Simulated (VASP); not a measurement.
**C: electric field gradients with PBE**

The system is C.

```
CELL_PARAMETERS angstrom
-1.20731 1.20731 1.20731
1.20731 -1.20731 1.20731
1.20731 1.20731 -1.20731
ATOMIC_POSITIONS crystal
C 0.00000 0.00000 0.00000
```

- Program: VASP 6.6.1
- Task: electric field gradients
- Functional: PBE
- Potentials or basis: VASP PAW PBE potentials, release 64 (C)
- Cutoff: 520 eV
- k mesh: 16 × 16 × 16
- Occupations: fermi-dirac, width 0.03 eV
- Spin: no spin polarisation
- Dipole correction: no
- Further INCAR settings: ALGO = Normal; EDIFF = 1e-08; NBANDS = 8

```yaml
Pressure: -8.8 GPa
Band_gap_on_the_k_mesh: zero (bands 2 and 3 overlap by 13.15 eV)
Largest_electric_field_gradient_by_atom: zero within the noise of the run
```

Levels at points of the mesh, in eV from the Fermi level:
| k point | band 1 | band 2 | band 3 | band 4 | band 5 | band 6 | band 7 |
| --- | --- | --- | --- | --- | --- | --- | --- |
| (0.00, 0.00, 0.00) | -18.92 | 8.60 | 8.60 | 8.60 | 32.42 | 32.42 | 32.42 |
| (0.50, 0.00, 0.00) | -8.50 | -8.35 | 4.22 | 7.31 | 20.97 | 22.40 | 33.88 |
| (0.50, 0.50, 0.50) | -1.43 | -1.43 | -1.43 | -0.01 | 11.96 | 11.96 | 42.05 |

It took 5 s on 1 thread of Intel Xeon 8259CL, with other jobs on the host, peak memory 0.11 GiB.

Caveat: the cell stands under tension.
